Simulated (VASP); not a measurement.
Input of a VASP 6.6.1 run:

File INCAR:

```
  PREC = Accurate
  ENCUT = 520
  EDIFF = 1E-7
  ISMEAR = -1
  SIGMA = 0.02
  LREAL = False
  LASPH = True
  NELM = 100
  ALGO = Normal
  ISIF = 2
  LWAVE = False
  LCHARG = False
  GGA = PS
  NBANDS = 25
```

The input KPOINTS:

```
regular mesh
0
Gamma
  16 16 8
```

POSCAR

```
CuO
1.0
    2.3446500000     -1.7134000000      0.0000000000
    2.3446500000      1.7134000000      0.0000000000
   -0.8605500000      0.0000000000      5.0594400000
Cu O
2 2
Direct
    0.0032000000      0.4968000000      0.0000000000
    0.4968000000      0.0032000000      0.5000000000
    0.5714000000      0.4056000000      0.2537000000
    0.4056000000      0.5714000000      0.7537000000
```

Potentials or basis: VASP PAW PBE potentials, release 64 (Cu, O).

The run is started by

```sh
$ cat potpaw_PBE.64/Cu/POTCAR potpaw_PBE.64/O/POTCAR > POTCAR
$ mpirun -np 1 vasp_std > vasp.out
```

(1) Estimate the pressure.

(2) Estimate the largest force.

## Answers

(1) -2.1 GPa.

(2) 0.756 eV/Å.

Caveat: the PAW data sets were made with another functional, which shifts forces and pressure a little.

Timing: the PBEsol single point behind this (4 atoms in its input) needed 3.2 min on one MPI rank of Intel Xeon 6975P-C (Granite Rapids). The host was shared with other jobs.
